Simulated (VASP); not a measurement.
# MgSe (F-43m) in VASP: further runs, part 2 of 2

VASP 6.6.1. Earlier steps stand in the parts before.

**3. Single point, PBEsol**

The input, INCAR:

```
SYSTEM = MgSe
  PREC = Accurate
  ENCUT = 600
  EDIFF = 1E-6
  ISMEAR = 0
  SIGMA = 0.01
  LREAL = .FALSE.
  LASPH = .TRUE.
  NELM = 120
  ALGO = Normal
  ISIF = 2
  LWAVE = .FALSE.
  LCHARG = .FALSE.
  GGA = PS
  NBANDS = 11
  GGA_COMPAT = .FALSE.
```

The input, KPOINTS:

```
regular mesh
0
G
  4 4 4
  0 0 0
```

The input, POSCAR:

```
MgSe
1.0
    0.0000000000      2.9735414851      2.9735414851
    2.9735414851      0.0000000000      2.9735414851
    2.9735414851      2.9735414851      0.0000000000
Mg Se
1 1
Direct
    0.0000000000      0.0000000000      0.0000000000
    0.2500000000      0.2500000000      0.2500000000
```

Potentials or basis: VASP PAW PBE potentials, release 64 (Mg, Se).

Run with:

```sh
$ cat potpaw_PBE.64/Mg/POTCAR potpaw_PBE.64/Se/POTCAR > POTCAR
$ mpirun -np 1 vasp_std > vasp.out
```

OUTCAR:

```text
SYSTEM = MgSe
   PREC = Accurate
   ENCUT = 600
   EDIFF = 1E-6
   ISMEAR = 0
   LREAL = .FALSE.
   LASPH = .TRUE.
   NELM = 120
   ISIF = 2
   GGA = PS

 ion  position               nearest neighbor table
   1  0.000  0.000  0.000-   2 2.58   2 2.58   2 2.58   2 2.58
   2  0.250  0.250  0.250-   1 2.58   1 2.58   1 2.58   1 2.58

  LATTYP: Found a face centered cubic cell.
 ALAT       =     5.9470829702

  Lattice vectors:

 A1 = (   0.0000000000,   2.9735414851,   2.9735414851)
 A2 = (   2.9735414851,   0.0000000000,   2.9735414851)
 A3 = (   2.9735414851,   2.9735414851,   0.0000000000)

Analysis of symmetry for initial positions (statically):
=====================================================================
 Subroutine PRICEL returns:
 Original cell was already a primitive cell.

 Routine SETGRP: Setting up the symmetry group for a
 face centered cubic supercell.

 Subroutine GETGRP returns: Found 24 space group operations
 (whereof 24 operations were pure point group operations)
 out of a pool of 48 trial point group operations.

The static configuration has the point symmetry T_d .

Analysis of symmetry for dynamics (positions and initial velocities):
[... 153 lines left out ...]
      2       0.5964      2.00000
      3       0.5964      2.00000
      4       0.5964      2.00000
      5       3.0896      0.00000
      6       7.6413      0.00000
      7       7.6413      0.00000
      8       7.6413      0.00000
      9      10.8323      0.00000
     10      10.8323      0.00000
     11      12.1218      0.00000
[... 85 lines left out ...]
 k-point     8 :      -0.2500    0.5000    0.2500
  band No.  band energies     occupation
      1     -10.2728      2.00000
      2      -1.9007      2.00000
      3      -1.3149      2.00000
      4      -0.8297      2.00000
      5       5.6620      0.00000
      6       7.6918      0.00000
      7       8.0224      0.00000
      8       8.1796      0.00000
      9      12.0029      0.00000
     10      13.2991      0.00000
     11      14.0776      0.00000

------------------------ aborting loop because EDIFF is reached ----------------------------------------

  FORCE on cell =-STRESS in cart. coord.  units (eV):
  Direction    XX          YY          ZZ          XY          YZ          ZX
  --------------------------------------------------------------------------------------
  -------------------------------------------------------------------------------------
  Total       -0.0417412     -0.0417412     -0.0417412     -0.0000000      0.0000000     -0.0000000
  in kB       -1.2718132     -1.2718132     -1.2718132     -0.0000000      0.0000000     -0.0000000
  external PRESSURE =      -1.2718132 kB  Pullay stress =       0.0000000 kB

 VOLUME and BASIS-vectors are now :
 -----------------------------------------------------------------------------
  energy-cutoff  :      600.00
  volume of cell :       52.58
      direct lattice vectors                 reciprocal lattice vectors
     0.000000000  2.973541485  2.973541485    -0.168149663  0.168149663  0.168149663
     2.973541485  0.000000000  2.973541485     0.168149663 -0.168149663  0.168149663
     2.973541485  2.973541485  0.000000000     0.168149663  0.168149663 -0.168149663

 POSITION                                       TOTAL-FORCE (eV/Angst)
 -----------------------------------------------------------------------------------
      0.00000      0.00000      0.00000         0.000000      0.000000      0.000000
      1.48677      1.48677      1.48677        -0.000000     -0.000000     -0.000000
 -----------------------------------------------------------------------------------
    total drift:                                0.000000      0.000000      0.000000

  FREE ENERGIE OF THE ION-ELECTRON SYSTEM (eV)
  ---------------------------------------------------
  free  energy   TOTEN  =        -7.9825837940 eV

  energy  without entropy=       -7.9825837940  energy(sigma->0) =       -7.98258379
```

OSZICAR:

```text
N       E                     dE             d eps       ncg     rms          rms(c)
DAV:   1     0.276326940632E+02    0.27633E+02   -0.34849E+03   176   0.638E+02
DAV:   2    -0.622320710999E+01   -0.33856E+02   -0.32696E+02   205   0.973E+01
DAV:   3    -0.834053303028E+01   -0.21173E+01   -0.21149E+01   233   0.276E+01
DAV:   4    -0.835533105432E+01   -0.14798E-01   -0.14797E-01   209   0.272E+00
DAV:   5    -0.835545924277E+01   -0.12819E-03   -0.12819E-03   200   0.245E-01    0.293E+00
DAV:   6    -0.802518780590E+01    0.33027E+00   -0.65185E-01   197   0.285E+00    0.174E+00
DAV:   7    -0.798123875838E+01    0.43949E-01   -0.24328E-01   206   0.186E+00    0.952E-01
DAV:   8    -0.798278002737E+01   -0.15413E-02   -0.10334E-02   203   0.531E-01    0.337E-01
DAV:   9    -0.798253777483E+01    0.24225E-03   -0.51923E-04   206   0.110E-01    0.170E-01
DAV:  10    -0.798258251187E+01   -0.44737E-04   -0.33352E-04   200   0.759E-02    0.219E-02
DAV:  11    -0.798258321572E+01   -0.70385E-06   -0.25682E-05   215   0.202E-02    0.192E-02
DAV:  12    -0.798258379403E+01   -0.57830E-06   -0.14980E-06   212   0.601E-03
   1 F= -.79825838E+01 E0= -.79825838E+01  d E =-.207578E-14
```

stdout:

```text
POSCAR found type information on POSCAR MgSe
 POSCAR found :  2 types and       2 ions
 scaLAPACK will be used
 -----------------------------------------------------------------------------
|                                                                             |
|                                                                             |
|     You enforced a specific xc type in the INCAR file but a different       |
|     I HOPE YOU KNOW WHAT YOU ARE DOING!                                     |
|                                                                             |
 -----------------------------------------------------------------------------

 LDA part: xc-table for (Slater+PW92), standard interpolation
 POSCAR, INCAR and KPOINTS ok, starting setup
 FFT: planning ... GRIDC
 FFT: planning ... GRID_SOFT
 FFT: planning ... GRID
 WAVECAR not read
 entering main loop
```

Run time: 4.5 s. Hardware: 1 thread of Intel Xeon 6975P-C (Granite Rapids), shared host; peak memory 0.2 GiB.

Results:

| Item | Value |
| --- | --- |
| Free energy | -7.9826 eV |
| Pressure | -0.1 GPa |
| Band gap on the k mesh | 2.49 eV |

Levels at points of the mesh, in eV from the valence-band top:
```csv
k point,band 1,band 2,band 3,band 4,band 5,band 6,band 7,band 8
"(0.00, 0.00, 0.00)",-11.62,0.00,0.00,0.00,2.49,7.04,7.04,7.04
"(0.50, 0.00, 0.00)",-11.06,-3.25,-0.37,-0.37,4.12,6.84,6.84,8.00
"(0.50, 0.50, 0.00)",-10.88,-2.97,-1.12,-1.12,3.28,4.80,10.59,11.16
```

Caveat: the k points lie up to 0.46 Å⁻¹ apart; the PAW data sets were made with another functional, which shifts forces and pressure a little.

**4. Single point, PBE**

The input, INCAR:

```
  PREC = Accurate
  ENCUT = 600
  EDIFF = 1E-6
  ISMEAR = 0
  SIGMA = 0.01
  LREAL = False
  LASPH = True
  NELM = 120
  ALGO = Normal
  ISIF = 2
  LWAVE = False
  LCHARG = False
  GGA = PE
  NBANDS = 11
  GGA_COMPAT = False
```

The input, KPOINTS:

```
Automatic mesh
0
Gamma
  6 6 6
```

POSCAR is that of step 3.

Run with:

```sh
$ cat potpaw_PBE.64/Mg/POTCAR potpaw_PBE.64/Se/POTCAR > POTCAR
$ mpirun -np 1 vasp_std > vasp.out
```

Wall time 6.5 s (1 thread of Intel Xeon 6975P-C (Granite Rapids), shared host); peak memory 0.2 GiB.

The run converged. Its results:

```
Free energy            : -7.5149 eV
Pressure               : 1.1 GPa
Band gap on the k mesh : 2.64 eV
```

Levels at points of the mesh, in eV from the valence-band top:
| k point | band 1 | band 2 | band 3 | band 4 | band 5 | band 6 | band 7 | band 8 |
| --- | --- | --- | --- | --- | --- | --- | --- | --- |
| (0.00, 0.00, 0.00) | -11.60 | 0.00 | 0.00 | 0.00 | 2.64 | 7.11 | 7.11 | 7.11 |
| (0.50, 0.00, 0.00) | -11.04 | -3.20 | -0.37 | -0.37 | 4.22 | 6.93 | 6.93 | 8.18 |
| (0.50, 0.50, 0.00) | -10.86 | -2.93 | -1.11 | -1.11 | 3.44 | 4.89 | 10.71 | 11.27 |

**5. Single point, PBE**

The input, INCAR:

```
SYSTEM = MgSe
PREC = Accurate ; ENCUT = 600
EDIFF = 1E-6 ; ISMEAR = 0
SIGMA = 0.01 ; LREAL = .FALSE.
LASPH = .TRUE. ; NELM = 120
ALGO = Normal ; ISIF = 2
LWAVE = .FALSE. ; LCHARG = .FALSE.
GGA = PE ; NBANDS = 11
GGA_COMPAT = .FALSE.
```

The input, KPOINTS:

```
regular mesh
0
G
  6 6 6
  0 0 0
```

POSCAR is that of step 4.

Run with:

```sh
$ cat potpaw_PBE.64/Mg/POTCAR potpaw_PBE.64/Se/POTCAR > POTCAR
$ mpirun -np 1 vasp_std > vasp.out
```

It took 7.3 s on 1 thread of Intel Xeon 6975P-C (Granite Rapids), shared host; peak memory 0.2 GiB.

Results (log left out):

```
Free energy            : -7.5149 eV
Pressure               : 1.1 GPa
Band gap on the k mesh : 2.64 eV
```

Levels at points of the mesh, in eV from the valence-band top:
```csv
k point,band 1,band 2,band 3,band 4,band 5,band 6,band 7,band 8
"(0.00, 0.00, 0.00)",-11.60,0.00,0.00,0.00,2.64,7.11,7.11,7.11
"(0.50, 0.00, 0.00)",-11.04,-3.20,-0.37,-0.37,4.22,6.93,6.93,8.18
"(0.50, 0.50, 0.00)",-10.86,-2.93,-1.11,-1.11,3.44,4.89,10.71,11.27
```

**6. Overview**

```tsv
level	k mesh	gap on the mesh (eV)	pressure (GPa)
PBE	4 × 4 × 4	2.63	1.2
PBEsol	4 × 4 × 4	2.49	-0.1
PBE	6 × 6 × 6	2.64	1.1
```

Alike in all rows: task single point; potentials or basis VASP PAW PBE potentials, release 64 (Mg, Se); no spin polarisation; cell as given; cutoff (eV) 600; smearing gaussian 0.01 eV.

Caveats: some runs use coarse meshes; the PAW data sets were made with another functional, which shifts forces and pressure a little (at least some runs).

Total energies depend on the potentials used, so only differences within one code and one set of settings carry meaning.
